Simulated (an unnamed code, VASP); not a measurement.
SnO2: VASP beside the unnamed code

The input POSCAR:

```
SnO2
1.0
   -1.9995434671      1.9995434671      5.1020851544
    1.9995434671     -1.9995434671      5.1020851544
    1.9995434671      1.9995434671     -5.1020851544
Sn O
2 4
Direct
    0.7500000000      0.2500000000      0.5000000000
    0.0000000000      0.0000000000      0.0000000000
    0.7963663280      0.7963663280      0.0000000000
    0.9536336720      0.4536336720      0.5000000000
    0.2036336720      0.2036336720      0.0000000000
    0.5463663280      0.0463663280      0.5000000000
```

File INCAR.step1:

```
  PREC = Accurate
  ENCUT = 520
  ISMEAR = 0
  SIGMA = 0.02
  LREAL = F
  LASPH = T
  NELM = 60
  NBANDS = 35
  GGA = PE
  ALGO = Normal
  EDIFF = 1E-4
  LWAVE = T
  LCHARG = F
```

INCAR.step2

```
  PREC = Accurate
  ENCUT = 520
  EDIFF = 1E-6
  ISMEAR = 0
  SIGMA = 0.02
  LREAL = F
  LASPH = T
  NELM = 60
  ALGO = Normal
  ISIF = 2
  LWAVE = F
  LCHARG = F
  METAGGA = R2SCAN
  LMIXTAU = T
  NBANDS = 35
  ISTART = 1
```

File KPOINTS:

```
Automatic mesh
0
Gamma
  10 10 10
```

Input for the unnamed code:

```yaml
crystal:
  lattice:
    - [-1.9995434671, 1.9995434671, 5.1020851544]
    - [1.9995434671, -1.9995434671, 5.1020851544]
    - [1.9995434671, 1.9995434671, -5.1020851544]
  atoms:
    - { symbol: Sn, position: [0.75, 0.25, 0.5] }
    - { symbol: Sn, position: [0.0, 0.0, 0.0] }
    - { symbol: O, position: [0.796366328, 0.796366328, 0.0] }
    - { symbol: O, position: [0.953633672, 0.453633672, 0.5] }
    - { symbol: O, position: [0.203633672, 0.203633672, 0.0] }
    - { symbol: O, position: [0.546366328, 0.046366328, 0.5] }
basis:
  ecutwfc: 500
kpoints:
  mp_grid: { grid: [10, 10, 10] }
hamiltonian:
  xc: r2scan
scf:
  occupations: { method: gaussian, width: 0.02 }
output:
  forces: false
  stress: false
  eigenvalues: true
  eigenstates:
    kpoints:
      - [0.229167, 0.229167, 0.25]
      - [0.222802255, 0.235531745, 0.256364745]
      - [0.235531745, 0.222802255, 0.243635255]
      - [0.235531745, 0.222802255, 0.256364745]
      - [0.222802255, 0.235531745, 0.243635255]
      - [0.245407441, 0.245407441, 0.233759559]
      - [0.212926559, 0.212926559, 0.266240441]
      - [0.229167, 0.229167, 0.259001108]
      - [0.229167, 0.229167, 0.240998892]
      - [0.236150172, 0.24515128, 0.243016828]
      - [0.222183828, 0.21318272, 0.256983172]
      - [0.24515128, 0.236150172, 0.243016828]
      - [0.21318272, 0.222183828, 0.256983172]
      - [0.238543423, 0.238543423, 0.247972951]
      - [0.219790577, 0.219790577, 0.252027049]
      - [0.0, 0.0, 0.0]
      - [-0.006364745, 0.006364745, 0.006364745]
      - [0.006364745, -0.006364745, -0.006364745]
      - [0.006364745, -0.006364745, 0.006364745]
      - [-0.006364745, 0.006364745, -0.006364745]
      - [0.016240441, 0.016240441, -0.016240441]
      - [-0.016240441, -0.016240441, 0.016240441]
      - [0.0, 0.0, 0.009001108]
      - [0.0, 0.0, -0.009001108]
      - [0.006983172, 0.01598428, -0.006983172]
      - [-0.006983172, -0.01598428, 0.006983172]
      - [0.01598428, 0.006983172, -0.006983172]
      - [-0.01598428, -0.006983172, 0.006983172]
      - [0.009376423, 0.009376423, -0.002027049]
      - [-0.009376423, -0.009376423, 0.002027049]
    e_range: [-3.828433, 3.828433]
checkpoint:
  read: start.run
  write: ck
  compress: false
  write_wavefunctions: false
  write_every: 100000
```

Alike in both runs: task single point; functional r2SCAN; k mesh 10 × 10 × 10; occupations gaussian, width 0.02 eV; no spin polarisation.

|  | VASP | unnamed code |
| --- | --- | --- |
| version | VASP 6.6.1 | unnamed code |
| potentials or method | VASP PAW PBE potentials, release 64 (Sn_d, O) | scalar-relativistic, plane waves, PAW |
| plane-wave cutoff (eV) | 520 | 500 |
| valence electrons in the cell | 52 | 52 |

VASP gave:

```
gap on the k mesh at the Fermi level (eV) : 2.36
least direct gap on the mesh (eV)         : 2.77
```

Task: Which values does the unnamed code return?

Result: gap on the k mesh at the Fermi level (eV): 2.33; least direct gap on the mesh (eV): 2.74.

VASP's potentials were made for PBE, not for r2SCAN. With one functional, cell and mesh, what is left measures potentials, basis and numerics.

Time and hardware:

- unnamed code: 14 s of wall time on 1 thread of an Intel Xeon 6975P-C (Granite Rapids), started by `dft run input.yaml --threads 1 --pin off --max-ram 2560MiB --backend cpu --events-out ev --progress --plain --runs-dir out`.

Each time is that of a single run on a host shared with other jobs, which can slow it. A time includes anything else that the run computed. The unnamed code was a development build. These times show the scale of the cost.
